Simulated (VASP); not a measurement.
# ThGeRh (P-6m2) in VASP: further runs

The runs below take ThGeRh through single point, relaxation of shape and atoms at fixed volume, with PBEsol.

Program: VASP 6.6.1. These are calculated values, not measurements. Logs are shortened: lines on timing, memory, paths and dates and some standing lists are left out, and cuts for length are marked.

### 1 The cell of the first run

The structure is hexagonal, space group P-6m2 (No. 187). Conventional cell: a = 4.209 Å, b = 4.209 Å, c = 4.533 Å, α = 90.00°, β = 90.00°, γ = 120.00°. Within 4.6 Å of Th (site symmetry -6m2) lie 6 Rh at 3.32 Å and 6 Ge at 3.32 Å and 8 Th at 4.21 to 4.53 Å. Within 3.4 Å of Rh (site symmetry -6m2) lie 3 Ge at 2.43 Å and 6 Th at 3.32 Å. Ge (site symmetry -6m2) has 3 Rh at 2.43 Å and 6 Th at 3.32 Å within 3.4 Å.

### 2 Single point, PBEsol

INCAR

```
SYSTEM = ThGeRh
PREC = Accurate
ENCUT = 520
EDIFF = 1E-6
ISMEAR = 0
SIGMA = 0.05
LREAL = .FALSE.
LASPH = .TRUE.
NELM = 100
ALGO = Normal
ISIF = 2
LWAVE = .FALSE.
LCHARG = .FALSE.
GGA = PS
NBANDS = 28
```

KPOINTS

```
Automatic mesh
0
G
  6 6 4
  0 0 0
```

POSCAR

```
ThGeRh
1.0
    4.2088168566      0.0000000000      0.0000000000
   -2.1044084283      3.6449423176      0.0000000000
    0.0000000000      0.0000000000      4.5327147801
Th Rh Ge
1 1 1
Direct
    0.0000000000      0.0000000000      0.0000000000
    0.6666666667      0.3333333333      0.5000000000
    0.3333333333      0.6666666667      0.5000000000
```

Potentials or basis: VASP PAW PBE potentials, release 64 (Th, Rh_pv, Ge_d).

Started as:

```sh
$ cat potpaw_PBE.64/Th/POTCAR potpaw_PBE.64/Rh_pv/POTCAR potpaw_PBE.64/Ge_d/POTCAR > POTCAR
$ mpirun -np 1 vasp_std > vasp.out
```

OUTCAR:

```text
SYSTEM = ThGeRh
   PREC = Accurate
   ENCUT = 520
   EDIFF = 1E-6
   ISMEAR = 0
   LREAL = .FALSE.
   LASPH = .TRUE.
   NELM = 100
   ISIF = 2
   GGA = PS

 ion  position               nearest neighbor table
   1  0.000  0.000  0.000-   2 3.32   3 3.32   2 3.32   3 3.32   3 3.32   3 3.32   2 3.32   2 3.32
                             2 3.32   2 3.32   3 3.32   3 3.32
   2  0.667  0.333  0.500-   3 2.43   3 2.43   3 2.43   1 3.32   1 3.32   1 3.32   1 3.32   1 3.32
                             1 3.32
   3  0.333  0.667  0.500-   2 2.43   2 2.43   2 2.43   1 3.32   1 3.32   1 3.32   1 3.32   1 3.32
                             1 3.32

  LATTYP: Found a hexagonal cell.
 ALAT       =     4.2088168566
 C/A-ratio  =     1.0769570011

  Lattice vectors:

 A1 = (   4.2088168566,   0.0000000000,   0.0000000000)
 A2 = (  -2.1044084283,   3.6449423176,   0.0000000000)
 A3 = (   0.0000000000,   0.0000000000,   4.5327147801)

Analysis of symmetry for initial positions (statically):
=====================================================================
 Subroutine PRICEL returns:
 Original cell was already a primitive cell.

 Routine SETGRP: Setting up the symmetry group for a
 hexagonal supercell.

 Subroutine GETGRP returns: Found 12 space group operations
 (whereof 12 operations were pure point group operations)
 out of a pool of 24 trial point group operations.

The static configuration has the point symmetry D_3h.

Analysis of symmetry for dynamics (positions and initial velocities):
=====================================================================
 Subroutine PRICEL returns:
 Original cell was already a primitive cell.

 Routine SETGRP: Setting up the symmetry group for a
 hexagonal supercell.

 Subroutine GETGRP returns: Found 12 space group operations
 (whereof 12 operations were pure point group operations)
 out of a pool of 24 trial point group operations.

The dynamic configuration has the point symmetry D_3h.

 Subroutine INISYM returns: Found 12 space group operations
 (whereof 12 operations are pure point group operations),
 and found     1 'primitive' translations

----------------------------------------------------------------------------------------

                                     Primitive cell

  volume of cell :      69.5359

  direct lattice vectors                    reciprocal lattice vectors
     4.208816857  0.000000000  0.000000000     0.237596463  0.137176382  0.000000000
    -2.104408428  3.644942318  0.000000000     0.000000000  0.274352764  0.000000000
     0.000000000  0.000000000  4.532714780     0.000000000  0.000000000  0.220618338

  length of vectors
     4.208816857  4.208816857  4.532714780     0.274352764  0.274352764  0.220618338

  position of ions in fractional coordinates (direct lattice)
     0.000000000  0.000000000  0.000000000
     0.666666667  0.333333333  0.500000000
     0.333333333  0.666666667  0.500000000

  ion indices of the primitive-cell ions
   primitive index   ion index
                 1           1
                 2           2
                 3           3

----------------------------------------------------------------------------------------

 KPOINTS: Automatic mesh

Automatic generation of k-mesh.
 Grid dimensions read from file:
 generate k-points for:    6    6    4

 Generating k-lattice:

  Cartesian coordinates                     Fractional coordinates (reciprocal lattice)
     0.039599411  0.022862730  0.000000000     0.166666667  0.000000000  0.000000000
     0.000000000  0.045725461  0.000000000     0.000000000  0.166666667  0.000000000
     0.000000000  0.000000000  0.055154584     0.000000000  0.000000000  0.250000000

  Length of vectors
     0.045725461  0.045725461  0.055154584

  Shift w.r.t. Gamma in fractional coordinates (k-lattice)
     0.000000000  0.000000000  0.000000000

 Subroutine IBZKPT returns following result:
 ===========================================

 Found     21 irreducible k-points:

 Following reciprocal coordinates:
            Coordinates               Weight
  0.000000  0.000000  0.000000      1.000000
  0.166667  0.000000  0.000000      6.000000
  0.333333  0.000000  0.000000      6.000000
  0.500000  0.000000  0.000000      3.000000
  0.166667  0.166667  0.000000      6.000000
  0.333333  0.166667  0.000000     12.000000
[... 13 lines left out ...]
  0.333333  0.166667  0.500000     12.000000
  0.333333  0.333333  0.500000      2.000000
   k-points           NKPTS =     21   k-points in BZ     NKDIM =     21   number of bands    NBANDS=     28
   number of dos      NEDOS =    301   number of ions     NIONS =      3
   total plane-waves  NPLWV =  36864
   dimension x,y,z NGX =    32 NGY =   32 NGZ =   36
   dimension x,y,z NGXF=    64 NGYF=   64 NGZF=   72
   ions per type =               1   1   1
   NGX,Y,Z   is equivalent  to a cutoff of  12.64, 12.64, 13.20 a.u.
   NGXF,Y,Z  is equivalent  to a cutoff of  25.28, 25.28, 26.41 a.u.
 SYSTEM =  ThGeRh
   PREC   = accura    normal or accurate (medium, high low for compatibility)
   ISTART =      0    job   : 0-new  1-cont  2-samecut
   ICHARG =      2    charge: 1-file 2-atom 10-const
   ISPIN  =      1    spin polarized calculation?
   LNONCOLLINEAR =      F non collinear calculations
   LSORBIT =      F    spin-orbit coupling
   LASPH  =      T    aspherical Exc in radial PAW
   ENCUT  =  520.0 eV  38.22 Ry    6.18 a.u.   7.83  7.83  8.43*2*pi/ulx,y,z
   NELM   =    100;   NELMIN=  2; NELMDL= -5     # of ELM steps
   EDIFF  = 0.1E-05   stopping-criterion for ELM
   LREAL  =      F    real-space projection
   EDIFFG = 0.1E-04   stopping-criterion for IOM
   NSW    =      0    number of steps for IOM
   IBRION =     -1    ionic relax: 0-MD 1-quasi-New 2-CG
   NFREE  =      0    steps in history (QN), initial steepest desc. (CG)
   ISIF   =      2    stress and relaxation
   ISYM   =      2    0-nonsym 1-usesym 2-fastsym
   POTIM  = 0.5000    time-step for ionic-motion
   TEBEG  =    0.0;   TEEND  =   0.0 temperature during run
   PSTRESS=    0.0 pullay stress
   NELECT =      41.0000    total number of electrons
   NUPDOWN=      -1.0000    fix difference up-down
   EMIN   =  10.00;   EMAX   =-10.00  energy-range for DOS
[... 5 lines left out ...]
     AMIX     =   0.40;   BMIX     =  1.00
     AMIX_MAG =   1.60;   BMIX_MAG =  1.00
  volume/ion in A,a.u.               =      23.18       156.42
  Fermi-wavevector in a.u.,A,eV,Ry     =   1.372776  2.594171 25.640378  1.884515
  Thomas-Fermi vector in A             =   2.498353
   LORBIT       =      0    0 simple, 1 ext, 2 COOP (PROOUT), +10 PAW based schemes
   GGA     = PS    functional components
   LHFCALC =     F    Hartree Fock is set to
   AEXX    =    0.0000 exact exchange contribution
   IVDW    =     0    specifies the selected vdW correction
   LEPSILON=     F    determine dielectric tensor
   LRPA    =     F    only Hartree local field effects (RPA)
 non-spin polarized calculation
 Gauss-broadening in eV      SIGMA  =   0.05
  energy-cutoff  :      520.00
  volume of cell :       69.54
 maximum number of plane-waves:      1908
 NGX is ok and might be reduce to    32
   NGX = 15   NGY = 15   NGZ = 17

 number of electron      40.9999985 magnetization

 Free energy of the ion-electron system (eV)
  ---------------------------------------------------
  ext. energy  EPLUGINS =         0.00000000
  ---------------------------------------------------
  free energy    TOTEN  =       -23.36211707 eV

  energy without entropy =      -23.35381852  energy(sigma->0) =      -23.35796780

 E-fermi :   7.2837     XC(G=0): -11.3703

 val. band max:        7.2714368016   @ k =   0.3333   0.0000   0.5000
 cond. band min:       7.2905676412   @ k =   0.3333   0.1667   0.5000
 fundamental gap:      0.0191308397
 Fermi energy:         7.2836769521

 k-point     1 :       0.0000    0.0000    0.0000
  band No.  band energies     occupation
      1     -38.6964      2.00000
      2     -38.6964      2.00000
      3     -38.5169      2.00000
      4     -32.6268      2.00000
      5     -16.5378      2.00000
      6     -16.5181      2.00000
[... 20 lines left out ...]
     27       9.5404      0.00000
     28       9.7793      0.00000

 k-point     2 :       0.1667    0.0000    0.0000
  band No.  band energies     occupation
      1     -38.6973      2.00000
      2     -38.6965      2.00000
      3     -38.5168      2.00000
      4     -32.6220      2.00000
      5     -16.5368      2.00000
      6     -16.5187      2.00000
[... 20 lines left out ...]
     27       9.4043      0.00000
     28       9.9110      0.00000

 k-point     3 :       0.3333    0.0000    0.0000
  band No.  band energies     occupation
      1     -38.6992      2.00000
      2     -38.6967      2.00000
      3     -38.5167      2.00000
      4     -32.6126      2.00000
      5     -16.5345      2.00000
      6     -16.5199      2.00000
[... 20 lines left out ...]
     27       9.4980      0.00000
     28       9.7458      0.00000

 k-point     4 :       0.5000    0.0000    0.0000
  band No.  band energies     occupation
      1     -38.7002      2.00000
      2     -38.6968      2.00000
      3     -38.5166      2.00000
      4     -32.6078      2.00000
      5     -16.5331      2.00000
      6     -16.5205      2.00000
[... 20 lines left out ...]
     27       9.5546      0.00000
     28       9.6950      0.00000

 k-point     5 :       0.1667    0.1667    0.0000
  band No.  band energies     occupation
      1     -38.6985      2.00000
      2     -38.6969      2.00000
      3     -38.5167      2.00000
      4     -32.6149      2.00000
      5     -16.5351      2.00000
      6     -16.5200      2.00000
[... 20 lines left out ...]
     27       9.4655      0.00000
     28       9.7986      0.00000

 k-point     6 :       0.3333    0.1667    0.0000
  band No.  band energies     occupation
      1     -38.6996      2.00000
      2     -38.6974      2.00000
      3     -38.5166      2.00000
      4     -32.6078      2.00000
      5     -16.5332      2.00000
      6     -16.5213      2.00000
[... 370 lines left out ...]
      5     -16.5311      2.00000
      6     -16.5210      2.00000
[... 20 lines left out ...]
     27       9.6284      0.00000
     28       9.6659      0.00000

 k-point    19 :       0.1667    0.1667    0.5000
  band No.  band energies     occupation
      1     -38.6983      2.00000
      2     -38.6968      2.00000
      3     -38.5176      2.00000
      4     -32.6114      2.00000
      5     -16.5334      2.00000
      6     -16.5202      2.00000
[... 20 lines left out ...]
     27       9.5213      0.00000
     28       9.6530      0.00000

 k-point    20 :       0.3333    0.1667    0.5000
  band No.  band energies     occupation
      1     -38.6994      2.00000
      2     -38.6972      2.00000
      3     -38.5173      2.00000
      4     -32.6054      2.00000
      5     -16.5312      2.00000
      6     -16.5206      2.00000
[... 20 lines left out ...]
     27       9.5978      0.00000
     28       9.6243      0.00000

 k-point    21 :       0.3333    0.3333    0.5000
  band No.  band energies     occupation
      1     -38.6991      2.00000
      2     -38.6980      2.00000
      3     -38.5172      2.00000
      4     -32.6033      2.00000
      5     -16.5305      2.00000
      6     -16.5203      2.00000
[... 20 lines left out ...]
     27       9.5386      0.00000
     28       9.5859      0.00000

------------------------ aborting loop because EDIFF is reached ----------------------------------------

  FORCE on cell =-STRESS in cart. coord.  units (eV):
  Direction    XX          YY          ZZ          XY          YZ          ZX
  --------------------------------------------------------------------------------------
  -------------------------------------------------------------------------------------
  Total       -2.6808459     -2.6808459     -6.5601411      0.0000000      0.0000000      0.0000000
  in kB      -61.7693964    -61.7693964   -151.1522742      0.0000000      0.0000000      0.0000000
  external PRESSURE =     -91.5636890 kB  Pullay stress =       0.0000000 kB

 VOLUME and BASIS-vectors are now :
 -----------------------------------------------------------------------------
  energy-cutoff  :      520.00
  volume of cell :       69.54
      direct lattice vectors                 reciprocal lattice vectors
     4.208816857  0.000000000  0.000000000     0.237596463  0.137176382  0.000000000
    -2.104408428  3.644942318  0.000000000     0.000000000  0.274352764  0.000000000
     0.000000000  0.000000000  4.532714780     0.000000000  0.000000000  0.220618338

 POSITION                                       TOTAL-FORCE (eV/Angst)
 -----------------------------------------------------------------------------------
      0.00000      0.00000      0.00000         0.000000     -0.000000      0.000000
      2.10441      1.21498      2.26636        -0.000000     -0.000000      0.000000
     -0.00000      2.42996      2.26636         0.000000      0.000000      0.000000
 -----------------------------------------------------------------------------------
    total drift:                                0.000003     -0.000002     -0.000000

  FREE ENERGIE OF THE ION-ELECTRON SYSTEM (eV)
  ---------------------------------------------------
  free  energy   TOTEN  =       -23.3621170722 eV

  energy  without entropy=      -23.3538185211  energy(sigma->0) =      -23.35796780
```

Run time: 38 s. Hardware: 1 thread of AMD EPYC 7R13 (Zen 3), shared host; peak memory 0.18 GiB.

What came out:

```yaml
Free_energy: -23.3621 eV
Pressure: -9.2 GPa
Band_gap_on_the_k_mesh: zero (an odd number of electrons rules out a gap without spin polarisation)
```

Caveat: the stress differs along the axes, from -15 to -6 GPa; the PAW data sets were made with another functional, which shifts forces and pressure a little; spin-orbit coupling is left out, which moves the levels of the heavy elements.

### 3 Single point, PBEsol

This run uses another cell than the first one, of 20.52 Å³/atom.

INCAR

```
  ALGO = Fast
  EDIFF = 1E-6
  ENCUT = 520
  GGA = PS
  ISIF = 2
  ISMEAR = 0
  LASPH = True
  LCHARG = False
  LREAL = False
  LWAVE = False
  NBANDS = 28
  NELM = 100
  PREC = Accurate
  SIGMA = 0.05
```

KPOINTS

```
k-points
0
Gamma
  8 8 8
```

POSCAR

```
ThGeRh
1.0
    4.3856886758      0.0000000000      0.0000000000
   -2.1928443379      3.7981178064      0.0000000000
    0.0000000000      0.0000000000      3.6956996487
Th Rh Ge
1 1 1
Direct
    0.0000000000      0.0000000000      0.0000000000
    0.6666666667      0.3333333333      0.5000000000
    0.3333333333      0.6666666667      0.5000000000
```

Potentials or basis: VASP PAW PBE potentials, release 64 (Th, Rh_pv, Ge_d).

Started as:

```sh
$ cat potpaw_PBE.64/Th/POTCAR potpaw_PBE.64/Rh_pv/POTCAR potpaw_PBE.64/Ge_d/POTCAR > POTCAR
$ mpirun -np 1 vasp_std > vasp.out
```

Wall time 6.2 min (1 thread of AMD EPYC 7R13 (Zen 3), shared host); peak memory 0.24 GiB.

Results (log left out):

```yaml
Free_energy: -23.9340 eV
Pressure: -0.8 GPa
Band_gap_on_the_k_mesh: zero (an odd number of electrons rules out a gap without spin polarisation)
```

Stress tensor (GPa, compression positive):
```
-0.79  0.00  0.00
 0.00 -0.79  0.00
 0.00  0.00 -0.71
```

Levels at points of the mesh, in eV from the Fermi level:
| k point | band 16 | band 17 | band 18 | band 19 | band 20 | band 21 | band 22 | band 23 | band 24 | band 25 |
| --- | --- | --- | --- | --- | --- | --- | --- | --- | --- | --- |
| (0.00, 0.00, 0.00) | -3.57 | -2.11 | -2.11 | -0.55 | -0.20 | -0.20 | 0.90 | 2.30 | 2.59 | 2.59 |
| (0.50, 0.00, 0.00) | -2.82 | -2.44 | -2.31 | -2.24 | -0.12 | 0.71 | 1.00 | 2.41 | 2.42 | 2.45 |
| (0.00, 0.00, 0.50) | -4.29 | -2.82 | -2.82 | -0.94 | 0.92 | 0.92 | 1.44 | 2.48 | 2.48 | 2.51 |
| (0.50, 0.00, 0.50) | -2.66 | -2.22 | -2.08 | -1.51 | -0.74 | -0.63 | 0.49 | 2.35 | 2.58 | 2.76 |

Caveat: the PAW data sets were made with another functional, which shifts forces and pressure a little; spin-orbit coupling is left out, which moves the levels of the heavy elements.

### 4 Relaxation of shape and atoms at fixed volume, PBEsol

This run uses another cell than the first one, of 20.52 Å³/atom.

INCAR

```
  PREC = Accurate
  ENCUT = 600
  EDIFF = 1E-6
  ISMEAR = 0
  SIGMA = 0.05
  LREAL = F
  LASPH = T
  NELM = 100
  ALGO = Normal
  ISIF = 4
  LWAVE = F
  LCHARG = F
  GGA = PS
  IBRION = 2
  NSW = 60
  EDIFFG = -0.01
```

KPOINTS

```
regular mesh
0
Gamma
  8 8 8
```

POSCAR

```
ThGeRh
1.0
    4.3461184924      0.0000000000      0.0000000000
   -2.1730592462      3.7638490223      0.0000000000
    0.0000000000      0.0000000000      3.7633026135
Th Rh Ge
1 1 1
Direct
    0.0000000000      0.0000000000      0.0000000000
    0.6666666667      0.3333333333      0.5000000000
    0.3333333333      0.6666666667      0.5000000000
```

Started as:

```sh
$ cat potpaw_PBE.64/Th/POTCAR potpaw_PBE.64/Rh_pv/POTCAR potpaw_PBE.64/Ge_d/POTCAR > POTCAR
$ mpirun -np 1 vasp_std > vasp.out
```

Wall time 3.1 min (1 thread of AMD EPYC 7R13 (Zen 3), shared host); peak memory 0.25 GiB.

Results (log left out):

```yaml
Free_energy: -23.9342 eV
Energy_gained_by_relaxing: 2.4 meV/atom
Ionic_steps: 4
Pressure_after_relaxing: -0.8 GPa
Band_gap_on_the_k_mesh: zero (an odd number of electrons rules out a gap without spin polarisation)
```

Step by step:
```
step  energy change (eV)  largest force (eV/Å)  pressure (GPa)  volume (Å³)
   1              0.0000                0.0000            0.03        61.56
   2             -0.0052                0.0000           -0.33        61.56
   3             -0.0070                0.0000           -0.65        61.56
   4             -0.0071                0.0000           -0.79        61.56
```

Final structure:
```xyz
3
Lattice="4.3839 0.0000 0.0000 -2.1920 3.7966 0.0000 0.0000 0.0000 3.6987" Properties=species:S:1:pos:R:3 pbc="T T T"
Th    0.0000    0.0000    0.0000
Rh    2.1920    1.2655    1.8493
Ge    0.0000    2.5311    1.8493
```

Levels at points of the mesh, in eV from the Fermi level:
```
           k point  band 18  band 19  band 20  band 21  band 22  band 23
(0.00, 0.00, 0.00)    -2.12    -0.55    -0.20    -0.20     0.89     2.30
(0.50, 0.00, 0.00)    -2.31    -2.25    -0.12     0.71     0.99     2.42
(0.00, 0.00, 0.50)    -2.82    -0.94     0.92     0.92     1.43     2.49
(0.50, 0.00, 0.50)    -2.09    -1.52    -0.74    -0.64     0.49     2.35
```

Caveat: the PAW data sets were made with another functional, which shifts forces and pressure a little; spin-orbit coupling is left out, which moves the levels of the heavy elements.

### 5 The runs side by side

| task | cell | k mesh | cutoff (eV) | gap on the mesh (eV) | pressure (GPa) |
| --- | --- | --- | --- | --- | --- |
| single point | a = 4.209, b = 4.209, c = 4.533 Å, angles 90.0, 90.0, 120.0°, 3 atoms | 6 × 6 × 4 | 520 | none | -9.2 |
| single point | a = 4.386, b = 4.386, c = 3.696 Å, angles 90.0, 90.0, 120.0°, 3 atoms | 8 × 8 × 8 | 520 | none | -0.8 |
| relaxation of shape and atoms at fixed volume | relaxed from a = 4.346, b = 4.346, c = 3.763 Å, angles 90.0, 90.0, 120.0°, 3 atoms | 8 × 8 × 8 | 600 | none | -0.8 |

Alike in all rows: level PBEsol; potentials or basis VASP PAW PBE potentials, release 64 (Th, Rh_pv, Ge_d); no spin polarisation; smearing gaussian 0.05 eV.

Caveats: the PAW data sets were made with another functional, which shifts forces and pressure a little; spin-orbit coupling is left out, which moves the levels of the heavy elements; the stress differs along the axes, from -15 to -6 GPa (at least some runs).

Total energies depend on the potentials used, so only differences within one code and one set of settings carry meaning.

The gap in the log of VASP goes by the Fermi energy; the results here count the filled bands.